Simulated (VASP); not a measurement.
# CoSi (P1) in VASP: single point with PBE-based screened hybrid with 25 % exact exchange

Aim: the single point of CoSi with PBE-based screened hybrid with 25 % exact exchange.

All numbers are computed with VASP 6.6.1; they aren't measurements. Logs are shortened: lines on timing, memory, paths and dates and some standing lists are left out, and cuts for length are marked.

### Step 1. The cell of the first run

The typed cell holds 2 atoms: a = 2.873 Å, b = 2.743 Å, c = 2.832 Å, α = 90.99°, β = 89.60°, γ = 91.61°.

### Step 2. Single point, PBE-based screened hybrid with 25 % exact exchange, collinear spin, ferromagnetic start

File POSCAR:

```
CoSi
1.0
    2.8722606400     -0.0393196700      0.0097061400
   -0.0393196700      2.7429921600     -0.0240786400
    0.0097061400     -0.0240786400      2.8315353700
Co Si
1 1
Direct
    0.9210680600      0.9948622900      0.9022598400
    0.5789319400      0.5051377100      0.5977401600
```

File INCAR.step1:

```
ALGO = Normal
EDIFF = 1E-5
ENCUT = 450
GGA = PE
GGA_COMPAT = False
ISIF = 2
ISMEAR = -1
ISPIN = 2
KPAR = 8
LASPH = True
LCHARG = False
LMAXMIX = 4
LORBIT = 11
LREAL = False
LWAVE = True
MAGMOM = 2 0
NBANDS = 18
NELM = 200
PREC = Accurate
SIGMA = 0.05
```

File INCAR.step2:

```
AEXX = 0.25
ALGO = Normal
EDIFF = 1E-6
ENCUT = 450
GGA = PE
GGA_COMPAT = False
HFSCREEN = 0.3
ISIF = 2
ISMEAR = -1
ISPIN = 2
ISTART = 1
KPAR = 8
LASPH = True
LCHARG = False
LHFCALC = True
LMAXMIX = 4
LORBIT = 11
LREAL = False
LWAVE = False
MAGMOM = 2 0
NBANDS = 18
NELM = 200
PREC = Accurate
PRECFOCK = Normal
SIGMA = 0.05
```

File KPOINTS:

```
k-points
0
Gamma
  5 5 5
```

Potentials or basis: VASP PAW PBE potentials, release 64 (Co, Si).

Run with:

```bash
$ cat potpaw_PBE.64/Co/POTCAR potpaw_PBE.64/Si/POTCAR > POTCAR
$ cp INCAR.step1 INCAR
$ mpirun -np 8 vasp_std > vasp.out
$ cp INCAR.step2 INCAR
$ mpirun -np 8 vasp_std > vasp.out
```

OUTCAR:

```text
AEXX = 0.25
   EDIFF = 1E-6
   ENCUT = 450
   GGA = PE
   HFSCREEN = 0.3
   ISIF = 2
   ISMEAR = -1
   ISPIN = 2
   ISTART = 1
   LASPH = True
   LHFCALC = True
   LORBIT = 11
   LREAL = False
   NELM = 200
   PREC = Accurate
   PRECFOCK = Normal

 ion  position               nearest neighbor table
   1  0.921  0.995  0.902-   2 1.85   2 1.95   2 2.48   2 2.49   2 2.58   2 2.60   2 3.04   2 3.09

   2  0.579  0.505  0.598-   1 1.85   1 1.95   1 2.48   1 2.49   1 2.58   1 2.60   1 3.04   1 3.09

  LATTYP: Found a triclinic cell.
 ALAT       =     6.2966755622
 B/A-ratio  =     1.0144112796
 C/A-ratio  =     1.3162735163
 COS(alpha) =     0.0003883382
 COS(beta)  =     0.5826308146
 COS(gamma) =     0.8102046843

  Lattice vectors:

 A1 = (  -5.7052016100,  -2.6643528200,   0.0046663600)
 A2 = (  -5.7348151400,   0.0545607000,   2.8121230900)
 A3 = (  -2.8130335800,  -5.3985073700,  -5.6246196000)

Analysis of symmetry for initial positions (statically):
=====================================================================
 Subroutine PRICEL returns:
 Original cell was already a primitive cell.

 Routine SETGRP: Setting up the symmetry group for a
 triclinic supercell.

 Subroutine GETGRP returns: Found  1 space group operations
 (whereof  1 operations were pure point group operations)
 out of a pool of  2 trial point group operations.

The static configuration has the point symmetry C_1 .

Analysis of symmetry for dynamics (positions and initial velocities):
=====================================================================
 Subroutine PRICEL returns:
 Original cell was already a primitive cell.

 Routine SETGRP: Setting up the symmetry group for a
 triclinic supercell.

 Subroutine GETGRP returns: Found  1 space group operations
 (whereof  1 operations were pure point group operations)
 out of a pool of  2 trial point group operations.

The dynamic configuration has the point symmetry C_1 .

Analysis of structural, dynamic, and magnetic symmetry:
=====================================================================
 Subroutine PRICEL returns:
 Original cell was already a primitive cell.

 Routine SETGRP: Setting up the symmetry group for a
 triclinic supercell.

 Subroutine GETGRP returns: Found  1 space group operations
 (whereof  1 operations were pure point group operations)
 out of a pool of  2 trial point group operations.
[... 126 lines left out ...]
   GGA     = PE    functional components
   LHFCALC =     T    Hartree Fock is set to
   PRECFOCK=normal    Normal, Fast or Accurate (Low or Medium for compatibility)
   ENCUT4O =  -1.0   cutoff for four orbital integrals eV
   NKREDX  =     1    reduce k-point grid by
   NKREDY  =     1    reduce k-point grid by
   NKREDZ  =     1    reduce k-point grid by
   AEXX    =    0.2500 exact exchange contribution
   HFSCREEN=    0.3000 screening length (either q_TF or 0.3 A-1)
   HFSCREENC=   0.3000 screening length for correlation (either q_TF or 0.3 A-1)
   ENCUTFOCK=  -1.0 apply spherical cutoff to Coloumb kernel
   IVDW    =     0    specifies the selected vdW correction
   LEPSILON=     F    determine dielectric tensor
   LRPA    =     F    only Hartree local field effects (RPA)
 spin polarized calculation
  energy-cutoff  :      450.00
  volume of cell :       22.30
 maximum number of plane-waves:       492
  NGX = 16; NGY = 16; NGZ = 16

 number of electron      12.9999995 magnetization       0.7856631

 Free energy of the ion-electron system (eV)
  ---------------------------------------------------
  ext. energy  EPLUGINS =         0.00000000
  ---------------------------------------------------
  free energy    TOTEN  =       -13.42020717 eV

  energy without entropy =      -13.41432595  energy(sigma->0) =      -13.41726656

 E-fermi :  12.4010     XC(G=0): -10.4286

 val. band max:       12.3670065911   @ k =   0.0000  -0.0000   0.2000
 cond. band min:      12.4172262349   @ k =   0.0000   0.4000   0.2000
 fundamental gap:      0.0502196439
 Fermi energy:        12.4010143351

 spin component 1

 k-point     1 :       0.0000    0.0000    0.0000
  band No.  band energies     occupation
      1      -3.1257      1.00000
      2       5.4299      1.00000
      3       5.8050      1.00000
      4       7.9502      1.00000
      5       8.6739      1.00000
      6       9.1989      1.00000
[... 493 lines left out ...]
     17      33.8491      0.00000
     18      38.2125      0.00000

 [... further k-points ...]

 spin component 2

 k-point     1 :       0.0000    0.0000    0.0000
  band No.  band energies     occupation
      1      -3.1714      1.00000
      2       7.2894      1.00000
      3       7.9431      1.00000
      4       8.5886      1.00000
      5       9.4735      1.00000
      6      10.0001      1.00000
[... 493 lines left out ...]
     17      33.9437      0.00000
     18      38.3213      0.00000

 [... further k-points ...]

------------------------ aborting loop because EDIFF is reached ----------------------------------------

  FORCE on cell =-STRESS in cart. coord.  units (eV):
  Direction    XX          YY          ZZ          XY          YZ          ZX
  --------------------------------------------------------------------------------------
  -------------------------------------------------------------------------------------
  Total        3.8664108      9.7716293      2.9484444      1.7990941      1.6406417      6.5310427
  in kB      277.7605151    701.9876884    211.8143873    129.2457849    117.8626614    469.1859904
  external PRESSURE =     397.1875303 kB  Pullay stress =       0.0000000 kB

 VOLUME and BASIS-vectors are now :
 -----------------------------------------------------------------------------
  energy-cutoff  :      450.00
  volume of cell :       22.30
      direct lattice vectors                 reciprocal lattice vectors
     2.872260640 -0.039319670  0.009706140     0.348229905  0.004981627 -0.001151325
    -0.039319670  2.742992160 -0.024078640     0.004981627  0.364663869  0.003083930
     0.009706140 -0.024078640  2.831535370    -0.001151325  0.003083930  0.353195458

 POSITION                                       TOTAL-FORCE (eV/Angst)
 -----------------------------------------------------------------------------------
      2.61519      2.67096      2.53977         5.935000      1.984853      5.673998
      1.64878      1.34843      1.68598        -5.935000     -1.984853     -5.673998
 -----------------------------------------------------------------------------------
    total drift:                               -0.000354      0.000105     -0.000183

  FREE ENERGIE OF THE ION-ELECTRON SYSTEM (eV)
  ---------------------------------------------------
  free  energy   TOTEN  =       -13.4202071721 eV

  energy  without entropy=      -13.4143259496  energy(sigma->0) =      -13.41726656

 total charge

# of ion       s       p       d       tot
------------------------------------------
    1        0.520   0.676   7.821   9.017
    2        0.806   0.955   0.000   1.761
--------------------------------------------------
tot          1.325   1.631   7.821  10.777

 magnetization (x)

# of ion       s       p       d       tot
------------------------------------------
    1        0.014  -0.021   0.838   0.831
    2        0.001  -0.002   0.000  -0.001
--------------------------------------------------
tot          0.015  -0.023   0.838   0.829
```

Wall time 28 min (8 MPI ranks of Intel Xeon Platinum 8259CL at 2.50GHz (Skylake/Cascade Lake), shared host); peak memory 0.25 GiB.

Results:

```yaml
Free_energy: -13.4202 eV
Pressure: 39.7 GPa
Largest_force: 8.447 eV/Å
Net_moment: 0.79 μB per cell
Site_moments: Co +0.83; Si -0.00 μB
Valence_electrons_inside_the_program's_atomic_spheres: Co 9.02; Si 1.76
```

Forces on the atoms (eV/Å):
```
Co   5.935  1.985  5.674
Si  -5.935 -1.985 -5.674
```

Levels at points of the mesh, in eV from the Fermi level:
Spin up:
| k point | band 3 | band 4 | band 5 | band 6 | band 7 | band 8 | band 9 | band 10 | band 11 | band 12 |
| --- | --- | --- | --- | --- | --- | --- | --- | --- | --- | --- |
| (0.00, 0.00, 0.00) | -6.60 | -4.45 | -3.73 | -3.20 | 3.42 | 4.58 | 4.64 | 6.74 | 7.32 | 11.04 |
Spin down:
```
           k point  band 2  band 3  band 4  band 5  band 6  band 7  band 8  band 9  band 10  band 11
(0.00, 0.00, 0.00)   -5.11   -4.46   -3.81   -2.93   -2.40    3.63    4.62    4.74     7.76     8.21
```

Caveat: the k points lie up to 0.46 Å⁻¹ apart; the PAW data sets were made with another functional, which shifts forces and pressure a little.
